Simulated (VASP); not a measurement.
# MnSnF5 (P1) in VASP: single point with PBE

Aim: the single point of MnSnF5 with PBE.

Program: VASP 6.6.1. These are calculated values, not measurements. Logs are shortened: lines on timing, memory, paths and dates and some standing lists are left out, and cuts for length are marked.

### 1 The cell of the first run

The typed cell holds 7 atoms: a = 5.640 Å, b = 5.431 Å, c = 5.610 Å, α = 120.26°, β = 119.05°, γ = 58.57°.

### 2 Single point, PBE, collinear spin, ferromagnetic start

INCAR

```
PREC = Accurate ; ENCUT = 520
EDIFF = 1E-7 ; ISMEAR = -1
SIGMA = 0.0144 ; LREAL = False
LASPH = True ; NELM = 150
ALGO = Normal ; ISIF = 2
LWAVE = False ; LCHARG = True
ISPIN = 2 ; MAGMOM = 0 4.5 0 0 0 0 0
LORBIT = 11 ; LMAXMIX = 4
GGA = PE ; LELF = True
LVHAR = True ; NELECT = 61.0
NBANDS = 44
```

KPOINTS

```
Automatic mesh
0
Gamma
  4 4 4
  0 0.5 0.5
```

POSCAR

```
MnSnF5
1.0
    2.8135110000      4.8879040000      0.0590410000
   -2.6036380000      4.7667330000     -0.0221530000
    0.0007610000     -3.1996630000      4.6082790000
Sn Mn F
1 1 5
Direct
    0.0605650000      0.9793790000      0.0083890000
    0.5251760000      0.4914400000      0.4845350000
    0.3834610000      0.8089650000      0.1729740000
    0.0250880000      0.3814290000      0.2131170000
    0.7839080000      0.0173420000      0.2250060000
    0.9580120000      0.5488810000      0.7159630000
    0.2139590000      0.9811580000      0.7490340000
```

Potentials or basis: VASP PAW PBE potentials, release 64 (Sn_d, Mn_pv, F).

Run with:

```bash
> cat potpaw_PBE.64/Sn_d/POTCAR potpaw_PBE.64/Mn_pv/POTCAR potpaw_PBE.64/F/POTCAR > POTCAR
> mpirun -np 1 vasp_std > vasp.out
```

OUTCAR:

```text
PREC = Accurate
   ENCUT = 520
   EDIFF = 1E-7
   ISMEAR = -1
   LREAL = False
   LASPH = True
   NELM = 150
   ISIF = 2
   ISPIN = 2
   LORBIT = 11
   GGA = PE
   NELECT = 61.0

 ion  position               nearest neighbor table
   1  0.061  0.979  0.008-   3 1.58   4 1.84   7 2.03   6 2.26   5 2.28
   2  0.525  0.491  0.485-   6 2.25   5 2.29   7 2.46
   3  0.383  0.809  0.173-   1 1.58
   4  0.025  0.381  0.213-   1 1.84
   5  0.784  0.017  0.225-   1 2.28   2 2.29
   6  0.958  0.549  0.716-   2 2.25   1 2.26
   7  0.214  0.981  0.749-   1 2.03   2 2.46

  LATTYP: Found a triclinic cell.
 ALAT       =     9.6360916479
 B/A-ratio  =     0.5623765840
 C/A-ratio  =     0.5822045498
 COS(alpha) =     0.0003098235
 COS(beta)  =     0.2844024590
 COS(gamma) =     0.8656810372

  Lattice vectors:

 A1 = (   8.2306600000,   5.0090750000,   0.1402350000)
 A2 = (   5.4171490000,   0.1211710000,   0.0811940000)
 A3 = (  -0.0007610000,   3.1996630000,  -4.6082790000)

Analysis of symmetry for initial positions (statically):
=====================================================================
 Subroutine PRICEL returns:
 Original cell was already a primitive cell.

 Routine SETGRP: Setting up the symmetry group for a
 triclinic supercell.

 Subroutine GETGRP returns: Found  1 space group operations
 (whereof  1 operations were pure point group operations)
 out of a pool of  2 trial point group operations.

The static configuration has the point symmetry C_1 .

Analysis of symmetry for dynamics (positions and initial velocities):
=====================================================================
 Subroutine PRICEL returns:
 Original cell was already a primitive cell.

 Routine SETGRP: Setting up the symmetry group for a
 triclinic supercell.

 Subroutine GETGRP returns: Found  1 space group operations
 (whereof  1 operations were pure point group operations)
 out of a pool of  2 trial point group operations.

The dynamic configuration has the point symmetry C_1 .

Analysis of structural, dynamic, and magnetic symmetry:
=====================================================================
 Subroutine PRICEL returns:
 Original cell was already a primitive cell.

 Routine SETGRP: Setting up the symmetry group for a
 triclinic supercell.

 Subroutine GETGRP returns: Found  1 space group operations
 (whereof  1 operations were pure point group operations)
 out of a pool of  2 trial point group operations.

The overall configuration has the point symmetry C_1 .

 Subroutine INISYM returns: Found  1 space group operations
 (whereof  1 operations are pure point group operations),
 and found     1 'primitive' translations

----------------------------------------------------------------------------------------

                                     Primitive cell

  volume of cell :     120.7414

  direct lattice vectors                    reciprocal lattice vectors
     2.813511000  4.887904000  0.059041000     0.181342503  0.099371635  0.068966688
    -2.603638000  4.766733000 -0.022153000    -0.188118828  0.107381522  0.074589199
     0.000761000 -3.199663000  4.608279000    -0.003227678 -0.000756937  0.216475720

  length of vectors
     5.640118394  5.431497499  5.610176400     0.217982176  0.229091758  0.216501104

  position of ions in fractional coordinates (direct lattice)
     0.060565000  0.979379000  0.008389000
     0.525176000  0.491440000  0.484535000
     0.383461000  0.808965000  0.172974000
     0.025088000  0.381429000  0.213117000
     0.783908000  0.017342000  0.225006000
     0.958012000  0.548881000  0.715963000
     0.213959000  0.981158000  0.749034000

  ion indices of the primitive-cell ions
   primitive index   ion index
                 1           1
                 2           2
                 3           3
                 4           4
                 5           5
                 6           6
                 7           7

[... 33 lines left out ...]
  0.250000  0.375000  0.125000      2.000000
[... 16 lines left out ...]
  0.500000  0.375000  0.375000      2.000000
 -0.250000  0.375000  0.375000      2.000000
 [... further k-points ...]
   k-points           NKPTS =     32   k-points in BZ     NKDIM =     32   number of bands    NBANDS=     44
   number of dos      NEDOS =    301   number of ions     NIONS =      7
   total plane-waves  NPLWV =  70560
   dimension x,y,z NGX =    42 NGY =   40 NGZ =   42
   dimension x,y,z NGXF=    84 NGYF=   80 NGZF=   84
   ions per type =               1   1   5
   NGX,Y,Z   is equivalent  to a cutoff of  12.38, 12.24, 12.45 a.u.
   NGXF,Y,Z  is equivalent  to a cutoff of  24.76, 24.49, 24.89 a.u.
 SYSTEM =  unknown system
   PREC   = accura    normal or accurate (medium, high low for compatibility)
   ISTART =      0    job   : 0-new  1-cont  2-samecut
   ICHARG =      2    charge: 1-file 2-atom 10-const
   ISPIN  =      2    spin polarized calculation?
   LNONCOLLINEAR =      F non collinear calculations
   LSORBIT =      F    spin-orbit coupling
   LASPH  =      T    aspherical Exc in radial PAW
   ENCUT  =  520.0 eV  38.22 Ry    6.18 a.u.  10.49 10.10 10.43*2*pi/ulx,y,z
   NELM   =    150;   NELMIN=  2; NELMDL= -5     # of ELM steps
   EDIFF  = 0.1E-06   stopping-criterion for ELM
   LREAL  =      F    real-space projection
   EDIFFG = 0.1E-05   stopping-criterion for IOM
   NSW    =      0    number of steps for IOM
   IBRION =     -1    ionic relax: 0-MD 1-quasi-New 2-CG
   NFREE  =      0    steps in history (QN), initial steepest desc. (CG)
   ISIF   =      2    stress and relaxation
   ISYM   =      2    0-nonsym 1-usesym 2-fastsym
   POTIM  = 0.5000    time-step for ionic-motion
   TEBEG  =    0.0;   TEEND  =   0.0 temperature during run
   PSTRESS=    0.0 pullay stress
   NELECT =      61.0000    total number of electrons
   NUPDOWN=      -1.0000    fix difference up-down
   EMIN   =  10.00;   EMAX   =-10.00  energy-range for DOS
   EFERMI =   0.00;   METHOD = LEGACY
   ISMEAR =    -1;   SIGMA  =   0.01  broadening in eV -4-tet -1-fermi 0-gaus
   EFERMI_NEDOS =   21; number of points for ismear=-14 and -15
   IALGO  =     38    algorithm
   IMIX   =      4    mixing-type and parameters
     AMIX     =   0.40;   BMIX     =  1.00
     AMIX_MAG =   1.60;   BMIX_MAG =  1.00
  volume/ion in A,a.u.               =      17.25       116.40
  Fermi-wavevector in a.u.,A,eV,Ry     =   1.303865  2.463948 23.130779  1.700064
  Thomas-Fermi vector in A             =   2.434839
   LORBIT       =     11    0 simple, 1 ext, 2 COOP (PROOUT), +10 PAW based schemes
   GGA     = PE    functional components
   LHFCALC =     F    Hartree Fock is set to
   AEXX    =    0.0000 exact exchange contribution
   IVDW    =     0    specifies the selected vdW correction
   LEPSILON=     F    determine dielectric tensor
   LRPA    =     F    only Hartree local field effects (RPA)
 spin polarized calculation
  energy-cutoff  :      520.00
  volume of cell :      120.74
 maximum number of plane-waves:      3264
 NGX is ok and might be reduce to    42
   NGX = 21   NGY = 21   NGZ = 21

 number of electron      61.0000004 magnetization       4.9998971

 Free energy of the ion-electron system (eV)
  ---------------------------------------------------
  ext. energy  EPLUGINS =         0.00000000
  ---------------------------------------------------
  free energy    TOTEN  =       -33.70213299 eV

  energy without entropy =      -33.70213299  energy(sigma->0) =      -33.70213299

 E-fermi :  -0.3496     XC(G=0):  -8.2683

 val. band max:       -0.6779649325   @ k =   0.5000   0.3750   0.1250
 cond. band min:       1.0325736579   @ k =   0.0000  -0.1250   0.1250
 fundamental gap:      1.7105385904
 Fermi energy:        -0.3495934489

 spin component 1

 k-point     1 :      -0.0000    0.1250    0.1250
  band No.  band energies     occupation
      1     -50.0968      1.00000
      2     -49.9095      1.00000
      3     -49.8608      1.00000
      4     -26.1844      1.00000
      5     -23.1221      1.00000
      6     -21.8817      1.00000
[... 1069 lines left out ...]
     41      11.2651      0.00000
     42      12.1269      0.00000

 [... further k-points ...]

 spin component 2

 k-point     1 :      -0.0000    0.1250    0.1250
  band No.  band energies     occupation
      1     -45.0657      1.00000
      2     -44.8630      1.00000
      3     -44.8150      1.00000
      4     -26.1715      1.00000
      5     -23.1135      1.00000
      6     -21.8657      1.00000
[... 1069 lines left out ...]
     41      11.8464      0.00000
     42      12.4936      0.00000

 [... further k-points ...]

 [bands above 42 left out]

------------------------ aborting loop because EDIFF is reached ----------------------------------------

  FORCE on cell =-STRESS in cart. coord.  units (eV):
  Direction    XX          YY          ZZ          XY          YZ          ZX
  --------------------------------------------------------------------------------------
  -------------------------------------------------------------------------------------
  Total       11.1352368    -13.5857108     -1.6882364     -1.1620677      1.5536488     14.5422180
  in kB      147.7589229   -180.2754655    -22.4020378    -15.4200463     20.6161285    192.9678294
  external PRESSURE =     -18.3061935 kB  Pullay stress =       0.0000000 kB

 VOLUME and BASIS-vectors are now :
 -----------------------------------------------------------------------------
  energy-cutoff  :      520.00
  volume of cell :      120.74
      direct lattice vectors                 reciprocal lattice vectors
     2.813511000  4.887904000  0.059041000     0.181342503  0.099371635  0.068966688
    -2.603638000  4.766733000 -0.022153000    -0.188118828  0.107381522  0.074589199
     0.000761000 -3.199663000  4.608279000    -0.003227678 -0.000756937  0.216475720

 POSITION                                       TOTAL-FORCE (eV/Angst)
 -----------------------------------------------------------------------------------
     -2.37954      4.93763      0.02054       -13.095706     -6.459104    -10.617183
      0.19843      3.35922      2.25299         0.529591      1.028135     -0.065530
     -1.02725      5.17698      0.80183        16.138057      1.715034      9.636337
     -0.92236      1.25890      0.97513        -2.030889      2.079914      1.538534
      2.16055      3.19439      1.08279        -0.761930      1.643444     -0.325701
      1.26683      5.00820      3.34376        -1.670124      0.660133      0.620470
     -1.95203      3.32607      3.44265         0.891000     -0.667557     -0.786927
 -----------------------------------------------------------------------------------
    total drift:                               -0.000451      0.000731      0.000558

  FREE ENERGIE OF THE ION-ELECTRON SYSTEM (eV)
  ---------------------------------------------------
  free  energy   TOTEN  =       -33.7021329883 eV

  energy  without entropy=      -33.7021329882  energy(sigma->0) =      -33.70213299

 total charge

# of ion       s       p       d       tot
------------------------------------------
    1        0.926   1.266  10.552  12.743
    2        0.102   6.041   4.802  10.945
    3        1.758   4.491   0.000   6.250
    4        1.747   4.332   0.000   6.078
    5        1.740   4.249   0.000   5.989
    6        1.740   4.251   0.000   5.991
    7        1.742   4.287   0.000   6.029
--------------------------------------------------
tot          9.755  28.917  15.354  54.026

 magnetization (x)

# of ion       s       p       d       tot
------------------------------------------
    1        0.004   0.003   0.001   0.007
    2        0.027   0.011   4.595   4.633
    3        0.001   0.008   0.000   0.009
    4        0.001   0.004   0.000   0.005
    5        0.001   0.020   0.000   0.021
    6        0.002   0.026   0.000   0.028
    7        0.001   0.008   0.000   0.009
--------------------------------------------------
tot          0.036   0.081   4.596   4.713
```

Wall time 3.9 min (1 thread of AMD EPYC 9R45 (Zen 5), shared host); peak memory 0.43 GiB.

Results:

| Property | Result |
| --- | --- |
| Free energy | -33.7021 eV |
| Largest force | 18.874 eV/Å |
| Net moment | 5.00 μB per cell |
| Site moments | Sn +0.01; Mn +4.63; F +0.01, +0.02, +0.03 (each value once) μB |
| Valence electrons inside the program's atomic spheres | Sn 12.74; Mn 10.95; F 6.25, 6.08, 5.99, 6.03 (each value once) |

Forces in eV/Å, atoms in the order of the input:
```
Sn  -13.096  -6.459 -10.617
Mn    0.530   1.028  -0.066
F    16.138   1.715   9.636
F    -2.031   2.080   1.539
F    -0.762   1.643  -0.326
F    -1.670   0.660   0.620
F     0.891  -0.668  -0.787
```

Levels at points of the mesh, in eV from the Fermi level:
Spin up:
```csv
k point,band 29,band 30,band 31,band 32,band 33,band 34,band 35,band 36,band 37,band 38
"(0.00, 0.12, 0.12)",-1.35,-1.22,-1.13,-0.94,-0.38,1.64,4.59,6.97,9.02,9.36
```
Spin down:
```tsv
k point	band 25	band 26	band 27	band 28	band 29	band 30	band 31	band 32
(0.00, 0.12, 0.12)	-1.75	-1.56	-1.28	-1.08	1.83	2.94	2.98	3.05
```

Caveat: the cell carries a net charge on a neutralising background, which shifts energy and pressure; the cell is charged against a uniform background, so pressure and absolute levels hang on convention; spin-orbit coupling is left out, which moves the levels of the heavy elements; a cell with one magnetic atom can't hold antiferromagnetic order, which such compounds often take; forces of over 1 eV/Å act on the atoms, so gaps and moduli don't describe the material at rest.
